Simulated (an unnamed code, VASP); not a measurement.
# CdTe: VASP beside the unnamed code

```
Cd Te
1.0
     0.05989    3.25649    3.25649
     3.25649    0.05989    3.25649
     3.25649    3.25649    0.05989
Cd Te
1 1
Cartesian
  0.0124 0.0124 0.0124
  1.6308 1.6308 1.6308
```

Change from the starting cell: strained cell.

Alike in both runs: functional PBEsol; k mesh 6 × 6 × 6; occupations gaussian, width 0.02 eV; no spin polarisation.

The unnamed code relaxed the structure, and its values are those at the end. VASP's run is a single point on that final structure, the one shown.

```csv
,VASP,unnamed code
version,VASP 6.6.1,unnamed code
potentials or method,"VASP PAW PBE potentials, release 64 (Cd, Te), cutoff 500 eV","scalar-relativistic, plane waves, PAW"
valence electrons in the cell,18,36
```

The unnamed code gave:

- gap on the k mesh at the Fermi level (eV): 0.64
- least direct gap on the mesh (eV): 0.64
- pressure (GPa): 0.7

Which values does VASP return?

gap on the k mesh at the Fermi level (eV): 0.64; least direct gap on the mesh (eV): 0.64; pressure (GPa): 0.9.

VASP's potentials were made for PBE, not for PBEsol, and the unnamed code warns of the same on its side. The functional is the same, so the differences come from potentials, cutoffs and numerics. VASP's potentials hold 18 valence electrons a cell and the unnamed code's 36, so a difference there can come from the potentials and not from the codes. The unnamed code's warnings: stress scf threshold loose.

Spin-orbit coupling is off throughout.

Time and hardware:

|  | VASP | unnamed code |
| --- | --- | --- |
| wall time | not given | 6.8 s |
| run on | 1 core | 4 threads |
| processor | Intel Xeon 8259CL | Intel Xeon Platinum 8375C (Ice Lake) |
| launch command | `mpirun -np 1 vasp_std > vasp.out` | `dft run input.yaml --threads 4 --pin off --max-ram 10240MiB --backend cpu --events-out ev --progress --plain --runs-dir out` |

Each time is that of a single run on a host shared with other jobs, which can slow it. The unnamed code's time covers its whole relaxation, of 3 steps. The unnamed code was a development build. These times show the scale of the cost.
